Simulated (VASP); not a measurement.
Wanted: the native input for a VASP 6.6.1 run.

```
Task                   : single point
Functional             : r2SCAN
Potentials or basis    : VASP PAW PBE potentials, release 64 (Pt)
Cutoff                 : 550 eV
k mesh                 : 13 × 13 × 13
Occupations            : methfessel-paxton, width 0.1 eV
Spin                   : no spin polarisation
Dipole correction      : no
Further INCAR settings : ALGO = Normal; EDIFF = 1e-06; NBANDS = 11
```

Pt:

```
Pt
1.0
     0.00000    1.96090    1.96090
     1.96090    0.00000    1.96090
     1.96090    1.96090    0.00000
Pt
1
Direct
  0.00000 0.00000 0.00000
```

These files were run (other wordings do the same):

POSCAR

```
Pt
1.0
    0.0000000000      1.9609000000      1.9609000000
    1.9609000000      0.0000000000      1.9609000000
    1.9609000000      1.9609000000      0.0000000000
Pt
1
Direct
    0.0000000000      0.0000000000      0.0000000000
```

INCAR.step1

```
  PREC = Accurate
  ENCUT = 550
  ISMEAR = 1
  SIGMA = 0.1
  LREAL = F
  LASPH = T
  NELM = 120
  NBANDS = 11
  GGA = PE
  ALGO = Normal
  EDIFF = 1E-5
  LWAVE = T
  LCHARG = F
  GGA_COMPAT = F
```

INCAR.step2

```
  PREC = Accurate
  ENCUT = 550
  EDIFF = 1E-6
  ISMEAR = 1
  SIGMA = 0.1
  LREAL = F
  LASPH = T
  NELM = 120
  ALGO = Normal
  ISIF = 2
  LWAVE = F
  LCHARG = F
  METAGGA = R2SCAN
  LMIXTAU = T
  NBANDS = 11
  ISTART = 1
  GGA_COMPAT = F
```

KPOINTS

```
regular mesh
0
Gamma
  13 13 13
```

Potentials or basis: VASP PAW PBE potentials, release 64 (Pt).

Run with:

```bash
$ cat potpaw_PBE.64/Pt/POTCAR > POTCAR
$ cp INCAR.step1 INCAR
$ mpirun -np 1 vasp_std > vasp.out
$ cp INCAR.step2 INCAR
$ mpirun -np 1 vasp_std > vasp.out
```

Results of the run:

| Quantity | Value |
| --- | --- |
| Pressure | 4.5 GPa |
| Band gap on the k mesh | zero (bands 5 and 6 overlap by 2.31 eV) |

Caveat: the cell stands under pressure; the PAW data sets were made with another functional, which shifts forces and pressure a little; spin-orbit coupling is left out, which moves the levels of the heavy elements.

Run time: 34 s on 1 thread of Intel Xeon 8481C, on a shared host, peak memory 0.16 GiB.
